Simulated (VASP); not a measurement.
# CsMn (P2_13) in VASP: relaxation of cell and atoms with PBE

Aim: the relaxation of cell and atoms of CsMn with PBE.

All numbers are computed with VASP 6.6.1; they aren't measurements. Logs are shortened: lines on timing, memory, paths and dates and some standing lists are left out, and cuts for length are marked.

**1. The cell of the first run**

Symmetry: P2_13, No. 198, cubic system. The conventional cell has a = 5.998 Å, b = 5.998 Å, c = 5.998 Å, α = 90.00°, β = 90.00°, γ = 90.00°. Within 4.0 Å of Cs (site symmetry 3) lie 7 Mn at 3.01 to 3.38 Å and 6 Cs at 3.68 Å. Mn (site symmetry 3) has 7 Cs at 3.01 to 3.38 Å and 6 Mn at 3.71 Å within 4.0 Å.

**2. Relaxation of cell and atoms, PBE, collinear spin, ferromagnetic start**

The input, INCAR:

```
ALGO     = Normal         # electronic algorithm
EDIFF    = 1E-7           # SCF threshold, eV
EDIFFG   = -0.04          # ionic threshold
ENCUT    = 500            # plane-wave cutoff, eV
GGA      = PE             # functional
GGA_COMPAT= False        
IBRION   = 2              # ionic algorithm
ISIF     = 3              # what is computed and relaxed
ISMEAR   = 0              # smearing method
ISPIN    = 2              # spin polarisation
LASPH    = True           # aspherical terms in the spheres
LCHARG   = False          # write CHGCAR
LMAXMIX  = 4              # l up to which the mixer works
LORBIT   = 11             # projections on sites
LREAL    = False          # projectors in reciprocal space
LWAVE    = False          # write WAVECAR
MAGMOM   = 0 0 0 0 4.41 4.41 4.41 4.41 # initial moments
NELM     = 200            # most SCF steps
NELMIN   = 4            
NSW      = 90             # ionic steps
PREC     = Accurate       # precision mode
SIGMA    = 0.1            # smearing width, eV
```

The input, KPOINTS:

```
k-points
0
Gamma
  4 4 4
```

The input, POSCAR:

```
CsMn
1.0
    5.9982240711      0.0000000000      0.0000000000
    0.0000000000      5.9982240711      0.0000000000
    0.0000000000      0.0000000000      5.9982240711
Cs Mn
4 4
Direct
    0.1340000000      0.1340000000      0.1340000000
    0.3660000000      0.8660000000      0.6340000000
    0.6340000000      0.3660000000      0.8660000000
    0.8660000000      0.6340000000      0.3660000000
    0.8445000000      0.8445000000      0.8445000000
    0.6555000000      0.1555000000      0.3445000000
    0.3445000000      0.6555000000      0.1555000000
    0.1555000000      0.3445000000      0.6555000000
```

Potentials or basis: VASP PAW PBE potentials, release 64 (Cs_sv, Mn_pv).

Command:

```sh
$ cat potpaw_PBE.64/Cs_sv/POTCAR potpaw_PBE.64/Mn_pv/POTCAR > POTCAR
$ mpirun -np 1 vasp_std > vasp.out
```

OUTCAR:

```text
EDIFF = 1E-7
   EDIFFG = -0.04
   ENCUT = 500
   GGA = PE
   IBRION = 2
   ISIF = 3
   ISMEAR = 0
   ISPIN = 2
   LASPH = True
   LORBIT = 11
   LREAL = False
   NELM = 200
   NELMIN = 4
   NSW = 90
   PREC = Accurate

 ion  position               nearest neighbor table
   1  0.134  0.134  0.134-   5 3.01   6 3.14   7 3.14   8 3.14
   2  0.366  0.866  0.634-   6 3.01   5 3.14   7 3.14   8 3.14
   3  0.634  0.366  0.866-   7 3.01   6 3.14   5 3.14   8 3.14
   4  0.866  0.634  0.366-   8 3.01   6 3.14   7 3.14   5 3.14
   5  0.844  0.844  0.844-   1 3.01   2 3.14   3 3.14   4 3.14
   6  0.656  0.156  0.344-   2 3.01   1 3.14   3 3.14   4 3.14
   7  0.344  0.656  0.156-   3 3.01   2 3.14   1 3.14   4 3.14
   8  0.156  0.344  0.656-   4 3.01   2 3.14   3 3.14   1 3.14

  LATTYP: Found a simple cubic cell.
 ALAT       =     5.9982240711

  Lattice vectors:

 A1 = (   5.9982240711,   0.0000000000,   0.0000000000)
 A2 = (   0.0000000000,   5.9982240711,   0.0000000000)
 A3 = (   0.0000000000,   0.0000000000,   5.9982240711)

Analysis of symmetry for initial positions (statically):
=====================================================================
 Subroutine PRICEL returns:
 Original cell was already a primitive cell.

 Routine SETGRP: Setting up the symmetry group for a
 simple cubic supercell.

 Subroutine GETGRP returns: Found 12 space group operations
 (whereof  3 operations were pure point group operations)
 out of a pool of 48 trial point group operations.

The static configuration has the point symmetry C_3 .
 The point group associated with its full space group is T   .

Analysis of symmetry for dynamics (positions and initial velocities):
=====================================================================
 Subroutine PRICEL returns:
 Original cell was already a primitive cell.

 Routine SETGRP: Setting up the symmetry group for a
 simple cubic supercell.

 Subroutine GETGRP returns: Found 12 space group operations
 (whereof  3 operations were pure point group operations)
 out of a pool of 48 trial point group operations.

The dynamic configuration has the point symmetry C_3 .
 The point group associated with its full space group is T   .

Analysis of structural, dynamic, and magnetic symmetry:
=====================================================================
 Subroutine PRICEL returns:
 Original cell was already a primitive cell.

 Routine SETGRP: Setting up the symmetry group for a
[... 173 lines left out ...]
      6     -45.0659      1.00000
[... 1290 lines left out ...]
     55       7.1455      0.00000
     56       7.1455      0.00000
 [bands above 56 left out]

------------------------ aborting loop because EDIFF is reached ----------------------------------------

  FORCE on cell =-STRESS in cart. coord.  units (eV):
  Direction    XX          YY          ZZ          XY          YZ          ZX
  --------------------------------------------------------------------------------------
  -------------------------------------------------------------------------------------
  Total       11.9086605     11.9086605     11.9086605     -0.0000000      0.0000000      0.0000000
  in kB       88.4108242     88.4108242     88.4108242     -0.0000000      0.0000000      0.0000000
  external PRESSURE =      88.4108242 kB  Pullay stress =       0.0000000 kB
[... 111 lines left out ...]
  FREE ENERGIE OF THE ION-ELECTRON SYSTEM (eV)
  ---------------------------------------------------
  free  energy   TOTEN  =       -28.4840313310 eV

  energy  without entropy=      -28.4086843444  energy(sigma->0) =      -28.44635784

[... ionic steps 4 to 9 ...]

--------------------------------------- Ionic step       10  -------------------------------------------

 number of electron      88.0000056 magnetization      17.4751253

------------------------ aborting loop because EDIFF is reached ----------------------------------------
[... 79 lines left out ...]
--------------------------------------- Ionic step       12  -------------------------------------------

 number of electron      88.0000146 magnetization      17.4597314

 Free energy of the ion-electron system (eV)
  ---------------------------------------------------
  ext. energy  EPLUGINS =         0.00000000
  ---------------------------------------------------
  free energy    TOTEN  =       -28.82863445 eV

  energy without entropy =      -28.75859239  energy(sigma->0) =      -28.79361342

 E-fermi :   2.1133     XC(G=0):  -7.6982

 val. band max:        2.1012698965   @ k =  -0.2500   0.5000   0.0000
 cond. band min:       2.1143564316   @ k =   0.2500   0.0000   0.0000
 fundamental gap:      0.0130865351
 Fermi energy:         2.1133379899

 spin component 1

 k-point     1 :       0.0000    0.0000    0.0000
  band No.  band energies     occupation
      1     -48.7997      1.00000
      2     -48.7997      1.00000
      3     -48.7997      1.00000
      4     -48.7995      1.00000
      5     -48.7664      1.00000
      6     -48.7664      1.00000
[... 1290 lines left out ...]
     55       2.9435      0.00000
     56       2.9435      0.00000
 [bands above 56 left out]

------------------------ aborting loop because EDIFF is reached ----------------------------------------

  FORCE on cell =-STRESS in cart. coord.  units (eV):
  Direction    XX          YY          ZZ          XY          YZ          ZX
  --------------------------------------------------------------------------------------
  -------------------------------------------------------------------------------------
  Total        0.2207033      0.2207033      0.2207033     -0.0000000     -0.0000000      0.0000000
  in kB        0.9508893      0.9508893      0.9508893     -0.0000000     -0.0000000      0.0000000
  external PRESSURE =       0.9508893 kB  Pullay stress =       0.0000000 kB
[... 23 lines left out ...]
  FREE ENERGIE OF THE ION-ELECTRON SYSTEM (eV)
  ---------------------------------------------------
  free  energy   TOTEN  =       -28.8286344485 eV

  energy  without entropy=      -28.7585923898  energy(sigma->0) =      -28.79361342

 reached required accuracy - stopping structural energy minimisation

 total charge

# of ion       s       p       d       tot
------------------------------------------
    1        1.861   4.656   0.059   6.576
    2        1.861   4.656   0.059   6.576
    3        1.861   4.656   0.059   6.576
    4        1.861   4.656   0.059   6.576
    5        0.405   6.016   4.878  11.300
    6        0.405   6.016   4.878  11.300
    7        0.405   6.016   4.878  11.300
    8        0.405   6.016   4.878  11.300
--------------------------------------------------
tot          9.065  42.689  19.749  71.503

 magnetization (x)

# of ion       s       p       d       tot
------------------------------------------
    1       -0.005   0.009  -0.016  -0.012
    2       -0.005   0.009  -0.016  -0.012
    3       -0.005   0.009  -0.016  -0.012
    4       -0.005   0.009  -0.016  -0.012
    5        0.081  -0.004   4.169   4.246
    6        0.081  -0.004   4.169   4.246
    7        0.081  -0.004   4.169   4.246
    8        0.081  -0.004   4.169   4.246
--------------------------------------------------
tot          0.307   0.019  16.613  16.938
```

CONTCAR:

```text
CsMn
   1.00000000000000
     7.1911188708011213   -0.0000000000000000    0.0000000000000000
    -0.0000000000000000    7.1911188708011213    0.0000000000000000
    -0.0000000000000000    0.0000000000000000    7.1911188708011213
  Cs              Mn
     4     4
Direct
     0.1604304321869895    0.1604304321869895    0.1604304321869895
     0.3395695678130104    0.8395695678130103    0.6604304321869897
     0.6604304321869897    0.3395695678130104    0.8395695678130103
     0.8395695678130103    0.6604304321869897    0.3395695678130104
     0.8503831148151791    0.8503831148151791    0.8503831148151791
     0.6496168851848209    0.1496168851848211    0.3503831148151789
     0.3503831148151789    0.6496168851848209    0.1496168851848211
     0.1496168851848211    0.3503831148151789    0.6496168851848209

  0.00000000E+00  0.00000000E+00  0.00000000E+00
  0.00000000E+00  0.00000000E+00  0.00000000E+00
  0.00000000E+00  0.00000000E+00  0.00000000E+00
  0.00000000E+00  0.00000000E+00  0.00000000E+00
  0.00000000E+00  0.00000000E+00  0.00000000E+00
  0.00000000E+00  0.00000000E+00  0.00000000E+00
  0.00000000E+00  0.00000000E+00  0.00000000E+00
  0.00000000E+00  0.00000000E+00  0.00000000E+00
```

Run time: 72 min. Hardware: 1 thread of Intel Xeon 8259CL, shared host; peak memory 0.52 GiB.

What came out:

```yaml
Free_energy: -28.8286 eV
Relaxed_volume: 46.48 Å³/atom
Relaxed_cell: a = 7.191 Å, b = 7.191 Å, c = 7.191 Å, α = 90.00°, β = 90.00°, γ = 90.00°
Space_group_after_relaxing_to_0.1_Å: P2_13 (No. 198)
Energy_gained_by_relaxing: 380.3 meV/atom
Ionic_steps: 12
Pressure_after_relaxing: 0.1 GPa
Largest_force_after_relaxing: 0.011 eV/Å
Net_moment: 17.46 μB per cell
Site_moments: Cs -0.01; Mn +4.25 μB
Valence_electrons_inside_the_program's_atomic_spheres: Cs 6.58; Mn 11.30
```

Forces on the atoms (eV/Å):
```
Cs   0.006  0.006  0.006
Cs  -0.006 -0.006  0.006
Cs   0.006 -0.006 -0.006
Cs  -0.006  0.006 -0.006
Mn   0.004  0.004  0.004
Mn  -0.004 -0.004  0.004
Mn   0.004 -0.004 -0.004
Mn  -0.004  0.004 -0.004
```

Step by step:
```tsv
step	energy change (eV)	largest force (eV/Å)	pressure (GPa)	volume (Å³)
1	0.0000	0.6274	8.84	215.81
2	-1.9183	0.4659	3.44	265.72
3	-2.6975	0.3556	1.08	319.95
4	-2.7715	0.1823	-0.71	449.59
5	-2.9156	0.2520	-0.11	388.31
6	-2.9162	0.2579	-0.06	383.89
7	-2.9154	0.2631	-0.01	379.88
8	-2.9333	0.2444	-0.01	379.28
9	-2.9788	0.1894	0.00	377.46
10	-3.0334	0.0757	0.05	373.85
11	-2.9880	0.1762	0.29	366.70
12	-3.0421	0.0111	0.10	371.87
```

Final structure:
```
CELL_PARAMETERS angstrom
7.19112 0.00000 0.00000
0.00000 7.19112 0.00000
0.00000 0.00000 7.19112
ATOMIC_POSITIONS crystal
Cs 0.16043 0.16043 0.16043
Cs 0.33957 0.83957 0.66043
Cs 0.66043 0.33957 0.83957
Cs 0.83957 0.66043 0.33957
Mn 0.85038 0.85038 0.85038
Mn 0.64962 0.14962 0.35038
Mn 0.35038 0.64962 0.14962
Mn 0.14962 0.35038 0.64962
```

Caveat: the volume moved by over 15 % at a fixed basis, so the end points are rough; spin-orbit coupling is left out, which moves the levels of the heavy elements.
